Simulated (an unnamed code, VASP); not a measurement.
**Two plane-wave programs on C**

Contents of INCAR:

```
SYSTEM = C
PREC = Accurate
ENCUT = 520
EDIFF = 1E-6
ISMEAR = 0
SIGMA = 0.05
LREAL = .FALSE.
LASPH = .TRUE.
NELM = 60
ALGO = Normal
ISIF = 2
LWAVE = .FALSE.
LCHARG = .TRUE.
GGA = CA
LELF = .TRUE.
LVHAR = .TRUE.
NBANDS = 26
```

KPOINTS

```
Automatic mesh
0
G
  12 12 4
  0 0 0
```

POSCAR

```
C
1.0
    2.4896249417      0.0000000000      0.0000000000
   -1.2448124708      2.1560784454      0.0000000000
    0.0000000000      0.0000000000      8.2142660865
C
8
Direct
    0.0000000000      0.0000000000      0.0958582779
    0.0000000000      0.0000000000      0.5958582779
    0.0000000000      0.0000000000      0.4041417221
    0.0000000000      0.0000000000      0.9041417221
    0.3333333333      0.6666666667      0.1532727096
    0.6666666667      0.3333333333      0.6532727096
    0.3333333333      0.6666666667      0.3467272904
    0.6666666667      0.3333333333      0.8467272904
```

Input for the unnamed code:

```yaml
crystal:
  lattice:
    - [2.4896249417, 0.0, 0.0]
    - [-1.2448124708, 2.1560784454, 0.0]
    - [0.0, 0.0, 8.2142660865]
  atoms:
    - { symbol: C, position: [0.0, 0.0, 0.0958582779] }
    - { symbol: C, position: [0.0, 0.0, 0.5958582779] }
    - { symbol: C, position: [0.0, 0.0, 0.4041417221] }
    - { symbol: C, position: [0.0, 0.0, 0.9041417221] }
    - { symbol: C, position: [0.3333333333, 0.6666666667, 0.1532727096] }
    - { symbol: C, position: [0.6666666667, 0.3333333333, 0.6532727096] }
    - { symbol: C, position: [0.3333333333, 0.6666666667, 0.3467272904] }
    - { symbol: C, position: [0.6666666667, 0.3333333333, 0.8467272904] }
basis:
  ecutwfc: 520.0
kpoints:
  mp_grid: { grid: [12, 12, 4] }
hamiltonian:
  xc: lda
  pseudopotentials: { kind: paw, paw: { folder: soft_1 } }
scf:
  occupations: { method: gaussian, width: 0.05 }
output:
  forces: true
  stress: true
  eigenvalues: true
  write_density: true
  write_potential: true
  elf: true
  volumetric_format: npy
```

Change from the starting cell: mode 21 frozen in at +0.024 Å, strain +e along z and -e/2 along x and y +0.0000.

Alike in both runs: task single point; functional LDA; k mesh 12 × 12 × 4; occupations gaussian, width 0.05 eV; no spin polarisation.

```csv
,VASP,unnamed code
version,VASP 6.6.1,unnamed code
potentials or method,"VASP PAW LDA potentials, release 64 (C), cutoff 520 eV","scalar-relativistic, plane waves, PAW"
valence electrons in the cell,32,32
```

VASP gave:

```
gap on the k mesh at the Fermi level (eV)                     : 4.02
least direct gap on the mesh (eV)                             : 4.30
pressure (GPa)                                                : 2.7
traceless stress, the component that is largest in VASP (GPa) : -1.41
rms of the force components (eV/Å)                            : 0.871
```

Estimate the unnamed code's values.

gap on the k mesh at the Fermi level (eV): 4.04; least direct gap on the mesh (eV): 4.30; pressure (GPa): 1.0; traceless stress, the component that is largest in VASP (GPa): -1.18; rms of the force components (eV/Å): 0.864.

LDA's correlation is that of Perdew and Zunger in VASP and of Perdew and Wang (1992) in the unnamed code. Atom by atom the forces differ by 0.007 eV/Å (rms over components).

Cost of the runs:

- unnamed code: 6 s of wall time on 2 threads of an Arm Neoverse N1, started by `dft run input.yaml --threads 2 --pin off --max-ram 4096MiB --backend cpu --events-out ev --progress --plain --runs-dir out`.

Each time is that of a single run on a host shared with other jobs, which can slow it. A time includes anything else that the run computed. The unnamed code was a development build.
